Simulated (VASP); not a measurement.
# Fe (P1) in VASP: relaxation of cell and atoms with PBE

Aim: the relaxation of cell and atoms of Fe with PBE.

Program: VASP 6.6.1. These are calculated values, not measurements. Logs are shortened: lines on timing, memory, paths and dates and some standing lists are left out, and cuts for length are marked.

## Step 1: The cell of the first run

The typed cell holds 3 atoms: a = 3.592 Å, b = 2.827 Å, c = 4.121 Å, α = 91.38°, β = 84.50°, γ = 113.69°.

## Step 2: Relaxation of cell and atoms, PBE, collinear spin, ferromagnetic start

INCAR reads:

```
  PREC = Accurate
  ENCUT = 600
  EDIFF = 1E-6
  ISMEAR = 0
  SIGMA = 0.1
  LREAL = False
  LASPH = True
  NELM = 150
  ALGO = Normal
  ISIF = 3
  LWAVE = False
  LCHARG = False
  ISPIN = 2
  MAGMOM = 4 4 4
  LORBIT = 11
  LMAXMIX = 4
  GGA = PE
  IBRION = 2
  NSW = 90
  EDIFFG = -0.04
```

KPOINTS reads:

```
regular mesh
0
Gamma
  6 6 4
```

POSCAR reads:

```
Fe
1.0
    3.5921044393      0.0000000000      0.0000000000
   -1.1358469625      2.5883141753      0.0000000000
    0.3950163228      0.0653538300      4.1012103675
Fe
3
Direct
    0.9671326252      0.8748831277      0.4610250021
    0.9575442594      0.6884529474      0.8831787064
    0.6515389758      0.0135450998      0.2119420831
```

Potentials or basis: VASP PAW PBE potentials, release 64 (Fe).

Command:

```
cat potpaw_PBE.64/Fe/POTCAR > POTCAR
mpirun -np 1 vasp_std > vasp.out
```

OUTCAR:

```text
PREC = Accurate
   ENCUT = 600
   EDIFF = 1E-6
   ISMEAR = 0
   LREAL = False
   LASPH = True
   NELM = 150
   ISIF = 3
   ISPIN = 2
   LORBIT = 11
   GGA = PE
   IBRION = 2
   NSW = 90
   EDIFFG = -0.04

 ion  position               nearest neighbor table
   1  0.967  0.875  0.461-   3 1.76   2 1.82   2 2.43   3 2.45   3 2.48   2 2.86
   2  0.958  0.688  0.883-   1 1.82   3 2.09   3 2.20   1 2.43   3 2.76   1 2.86
   3  0.652  0.014  0.212-   1 1.76   2 2.09   2 2.20   1 2.45   1 2.48   2 2.76

  LATTYP: Found a triclinic cell.
 ALAT       =     3.5921044393
 B/A-ratio  =     0.7868851523
 C/A-ratio  =     1.1471571053
 COS(alpha) =     0.0239984722
 COS(beta)  =     0.0958612720
 COS(gamma) =     0.4018458755

  Lattice vectors:

 A1 = (  -3.5921044393,   0.0000000000,   0.0000000000)
 A2 = (  -1.1358469625,   2.5883141753,   0.0000000000)
 A3 = (  -0.3950163228,  -0.0653538300,  -4.1012103675)

Analysis of symmetry for initial positions (statically):
=====================================================================
 Subroutine PRICEL returns:
 Original cell was already a primitive cell.

 Routine SETGRP: Setting up the symmetry group for a
 triclinic supercell.

 Subroutine GETGRP returns: Found  1 space group operations
 (whereof  1 operations were pure point group operations)
 out of a pool of  2 trial point group operations.

The static configuration has the point symmetry C_1 .

Analysis of symmetry for dynamics (positions and initial velocities):
=====================================================================
 Subroutine PRICEL returns:
 Original cell was already a primitive cell.

 Routine SETGRP: Setting up the symmetry group for a
 triclinic supercell.

 Subroutine GETGRP returns: Found  1 space group operations
 (whereof  1 operations were pure point group operations)
 out of a pool of  2 trial point group operations.

The dynamic configuration has the point symmetry C_1 .

Analysis of structural, dynamic, and magnetic symmetry:
=====================================================================
 Subroutine PRICEL returns:
 Original cell was already a primitive cell.

 Routine SETGRP: Setting up the symmetry group for a
 triclinic supercell.

 Subroutine GETGRP returns: Found  1 space group operations
 (whereof  1 operations were pure point group operations)
 out of a pool of  2 trial point group operations.

The overall configuration has the point symmetry C_1 .

 Subroutine INISYM returns: Found  1 space group operations
 (whereof  1 operations are pure point group operations),
 and found     1 'primitive' translations

----------------------------------------------------------------------------------------

                                     Primitive cell

  volume of cell :      38.1310

  direct lattice vectors                    reciprocal lattice vectors
     3.592104439  0.000000000  0.000000000     0.278388342  0.122166990 -0.028760295
    -1.135846963  2.588314175  0.000000000     0.000000000  0.386351862 -0.006156615
     0.395016323  0.065353830  4.101210368     0.000000000  0.000000000  0.243830457

  length of vectors
     3.592104439  2.826573649  4.120708131     0.305371900  0.386400912  0.243830457

  position of ions in fractional coordinates (direct lattice)
     0.967132625  0.874883128  0.461025002
     0.957544259  0.688452947  0.883178706
     0.651538976  0.013545100  0.211942083

  ion indices of the primitive-cell ions
   primitive index   ion index
                 1           1
                 2           2
                 3           3

----------------------------------------------------------------------------------------

 KPOINTS: regular mesh

Automatic generation of k-mesh.
 Grid dimensions read from file:
[... 23 lines left out ...]
  0.166667  0.000000 -0.000000      2.000000
  0.333333  0.000000 -0.000000      2.000000
  0.500000  0.000000 -0.000000      1.000000
  0.000000  0.166667  0.000000      2.000000
  0.166667  0.166667  0.000000      2.000000
[... 16 lines left out ...]
  0.333333  0.000000  0.250000      2.000000
  0.500000  0.000000  0.250000      2.000000
 [... further k-points ...]
   k-points           NKPTS =     76   k-points in BZ     NKDIM =     76   number of bands    NBANDS=     22
   number of dos      NEDOS =    301   number of ions     NIONS =      3
   total plane-waves  NPLWV =  25920
   dimension x,y,z NGX =    30 NGY =   24 NGZ =   36
   dimension x,y,z NGXF=    60 NGYF=   48 NGZF=   72
   ions per type =               3
   NGX,Y,Z   is equivalent  to a cutoff of  13.88, 14.12, 14.52 a.u.
   NGXF,Y,Z  is equivalent  to a cutoff of  27.77, 28.23, 29.05 a.u.
 SYSTEM =  unknown system
   PREC   = accura    normal or accurate (medium, high low for compatibility)
   ISTART =      0    job   : 0-new  1-cont  2-samecut
   ICHARG =      2    charge: 1-file 2-atom 10-const
   ISPIN  =      2    spin polarized calculation?
   LNONCOLLINEAR =      F non collinear calculations
   LSORBIT =      F    spin-orbit coupling
   LASPH  =      T    aspherical Exc in radial PAW
   ENCUT  =  600.0 eV  44.10 Ry    6.64 a.u.   7.17  5.65  8.23*2*pi/ulx,y,z
   NELM   =    150;   NELMIN=  2; NELMDL= -5     # of ELM steps
   EDIFF  = 0.1E-05   stopping-criterion for ELM
   LREAL  =      F    real-space projection
   EDIFFG = -.4E-01   stopping-criterion for IOM
   NSW    =     90    number of steps for IOM
   IBRION =      2    ionic relax: 0-MD 1-quasi-New 2-CG
   NFREE  =      1    steps in history (QN), initial steepest desc. (CG)
   ISIF   =      3    stress and relaxation
   ISYM   =      2    0-nonsym 1-usesym 2-fastsym
   POTIM  = 0.5000    time-step for ionic-motion
   TEBEG  =    0.0;   TEEND  =   0.0 temperature during run
   PSTRESS=    0.0 pullay stress
   NELECT =      24.0000    total number of electrons
   NUPDOWN=      -1.0000    fix difference up-down
   EMIN   =  10.00;   EMAX   =-10.00  energy-range for DOS
   EFERMI =   0.00;   METHOD = LEGACY
   ISMEAR =     0;   SIGMA  =   0.10  broadening in eV -4-tet -1-fermi 0-gaus
   EFERMI_NEDOS =   21; number of points for ismear=-14 and -15
   IALGO  =     38    algorithm
   IMIX   =      4    mixing-type and parameters
     AMIX     =   0.40;   BMIX     =  1.00
     AMIX_MAG =   1.60;   BMIX_MAG =  1.00
  volume/ion in A,a.u.               =      12.71        85.77
  Fermi-wavevector in a.u.,A,eV,Ry     =   1.402984  2.651254 26.781203  1.968363
  Thomas-Fermi vector in A             =   2.525691
   LORBIT       =     11    0 simple, 1 ext, 2 COOP (PROOUT), +10 PAW based schemes
   GGA     = PE    functional components
   LHFCALC =     F    Hartree Fock is set to
   AEXX    =    0.0000 exact exchange contribution
   IVDW    =     0    specifies the selected vdW correction
   LEPSILON=     F    determine dielectric tensor
   LRPA    =     F    only Hartree local field effects (RPA)
 conjugate gradient relaxation of ions
 spin polarized calculation
 Gauss-broadening in eV      SIGMA  =   0.10
  energy-cutoff  :      600.00
  volume of cell :       38.13
 maximum number of plane-waves:      1288
 NGX is ok and might be reduce to    30
   NGX = 15   NGY = 11   NGZ = 17

--------------------------------------- Ionic step        1  -------------------------------------------

 number of electron      24.0000000 magnetization      12.0000000

 number of electron      23.9999999 magnetization       1.2374305

 Free energy of the ion-electron system (eV)
  ---------------------------------------------------
  ext. energy  EPLUGINS =         0.00000000
  ---------------------------------------------------
  free energy    TOTEN  =       -19.63816644 eV

  energy without entropy =      -19.61702701  energy(sigma->0) =      -19.62759673

------------------------ aborting loop because EDIFF is reached ----------------------------------------

  FORCE on cell =-STRESS in cart. coord.  units (eV):
  Direction    XX          YY          ZZ          XY          YZ          ZX
  --------------------------------------------------------------------------------------
  -------------------------------------------------------------------------------------
  Total        5.8962257      0.1582357     13.9374566     -3.1745237     -3.2585693      4.5929652
  in kB      247.7460223      6.6487044    585.6202953   -133.3862791   -136.9176854    192.9859728
  external PRESSURE =     280.0050073 kB  Pullay stress =       0.0000000 kB
[... 26 lines left out ...]
 number of electron      23.9999990 magnetization       0.1288127

 number of electron      23.9999990 magnetization      -0.6709331

 E-fermi :   2.9163     XC(G=0): -10.8278

 val. band max:        2.9135977633   @ k =  -0.1667  -0.3333   0.2500
 cond. band min:       2.9189120678   @ k =   0.1667   0.3333   0.2500
 fundamental gap:      0.0053143045
 Fermi energy:         2.9162698885

 spin component 1

 k-point     1 :       0.0000    0.0000    0.0000
  band No.  band energies     occupation
      1      -3.7694      1.00000
      2      -0.8771      1.00000
      3      -0.6423      1.00000
      4      -0.2260      1.00000
      5       0.1552      1.00000
      6       0.2268      1.00000
[... 1262 lines left out ...]
  FREE ENERGIE OF THE ION-ELECTRON SYSTEM (eV)
  ---------------------------------------------------
  free  energy   TOTEN  =       -21.6721832928 eV

  energy  without entropy=      -21.6520019115  energy(sigma->0) =      -21.66209260

[... ionic steps 4 to 55 ...]

--------------------------------------- Ionic step       56  -------------------------------------------

 number of electron      24.0000000 magnetization      -2.2131211

------------------------ aborting loop because EDIFF is reached ----------------------------------------
[... 69 lines left out ...]
--------------------------------------- Ionic step       58  -------------------------------------------

 number of electron      24.0000000 magnetization      -2.2054433

 Free energy of the ion-electron system (eV)
  ---------------------------------------------------
  ext. energy  EPLUGINS =         0.00000000
  ---------------------------------------------------
  free energy    TOTEN  =       -24.49109004 eV

  energy without entropy =      -24.47813316  energy(sigma->0) =      -24.48461160

 E-fermi :   6.3987     XC(G=0): -13.2837

 val. band max:        6.3716483718   @ k =   0.1667  -0.1667   0.2500
 cond. band min:       6.4100152523   @ k =   0.5000   0.1667  -0.0000
 fundamental gap:      0.0383668805
 Fermi energy:         6.3987357721

 spin component 1

 k-point     1 :       0.0000    0.0000    0.0000
  band No.  band energies     occupation
      1      -2.3789      1.00000
      2       1.0999      1.00000
      3       1.6661      1.00000
      4       2.3663      1.00000
      5       3.5464      1.00000
      6       4.5908      1.00000
[... 1225 lines left out ...]
  FREE ENERGIE OF THE ION-ELECTRON SYSTEM (eV)
  ---------------------------------------------------
  free  energy   TOTEN  =       -24.4910900366 eV

  energy  without entropy=      -24.4781331586  energy(sigma->0) =      -24.48461160

 reached required accuracy - stopping structural energy minimisation

 total charge

# of ion       s       p       d       tot
------------------------------------------
    1        0.504   0.566   6.234   7.304
    2        0.514   0.594   6.252   7.360
    3        0.504   0.566   6.234   7.304
--------------------------------------------------
tot          1.522   1.725  18.720  21.968

 magnetization (x)

# of ion       s       p       d       tot
------------------------------------------
    1       -0.009  -0.002  -1.997  -2.009
    2        0.027   0.049   1.747   1.823
    3       -0.009  -0.002  -1.997  -2.008
--------------------------------------------------
tot          0.010   0.044  -2.248  -2.194
```

Wall time 1.6 h (1 thread of Intel Xeon Platinum 8488C (Sapphire Rapids), shared host); peak memory 0.31 GiB.

Results:

```yaml
Free_energy: -24.4911 eV
Relaxed_volume: 11.06 Å³/atom
Relaxed_cell: a = 3.411 Å, b = 2.432 Å, c = 5.875 Å, α = 102.06°, β = 72.69°, γ = 134.52°
Space_group_after_relaxing_to_0.05_Å: C2/m (No. 12)
Energy_gained_by_relaxing: 1617.6 meV/atom
Ionic_steps: 58
Pressure_after_relaxing: 0.1 GPa
Largest_force_after_relaxing: 0.033 eV/Å
Net_moment: -2.21 μB per cell
Site_moments: Fe -2.01, +1.82 μB
Valence_electrons_inside_the_program's_atomic_spheres: Fe 7.30, 7.36
```

Forces in eV/Å, atoms in the order of the input:
```
Fe  -0.017  0.015  0.015
Fe   0.018 -0.027  0.003
Fe  -0.002  0.012 -0.018
```

Step by step:
```tsv
step	energy change (eV)	largest force (eV/Å)	pressure (GPa)	volume (Å³)
1	0.0000	7.3412	28.00	38.13
3	-2.0340	1.1112	-10.39	45.12
5	-2.6890	1.7027	2.80	38.97
7	-3.2955	1.7484	6.81	36.28
9	-3.6422	0.8807	-5.48	38.23
11	-3.4202	1.3234	15.39	33.43
13	-4.1675	0.7995	-1.14	35.14
15	-4.2087	0.6212	-4.73	35.73
17	-4.3418	0.3680	4.37	33.82
19	-4.4064	0.4197	-0.51	34.70
21	-4.5324	0.7000	-3.08	34.87
23	-4.6089	0.8673	-4.76	34.89
25	-4.6595	0.8510	-3.84	34.51
27	-4.6826	0.7802	-2.31	34.10
29	-4.7626	0.6408	-0.08	33.56
31	-4.7919	0.4796	3.40	32.98
33	-4.8267	0.1759	-2.44	33.92
35	-4.8338	0.1146	-0.90	33.59
37	-4.8362	0.0510	0.51	33.33
39	-4.8389	0.0661	-0.39	33.42
41	-4.8402	0.0538	0.62	33.20
43	-4.8421	0.0468	-0.31	33.33
45	-4.8431	0.0543	-0.20	33.31
47	-4.8441	0.1433	2.29	32.86
49	-4.8460	0.0886	1.10	33.07
51	-4.8492	0.1190	0.77	33.11
53	-4.8493	0.1297	0.67	33.12
55	-4.8518	0.0827	-0.74	33.34
57	-4.8528	0.0455	0.20	33.17
58	-4.8529	0.0329	0.13	33.18
```

Final structure:
```
Fe
1.0
     3.34621   -0.51222    0.41818
    -1.39847    1.96532   -0.31253
     1.08666    0.17140    5.77061
Fe
3
Direct
  0.85981 0.85770 0.52466
  0.19219 0.86107 0.85206
  0.52421 0.85811 0.17942
```

Caveat: the k points lie up to 0.60 Å⁻¹ apart in the final cell.
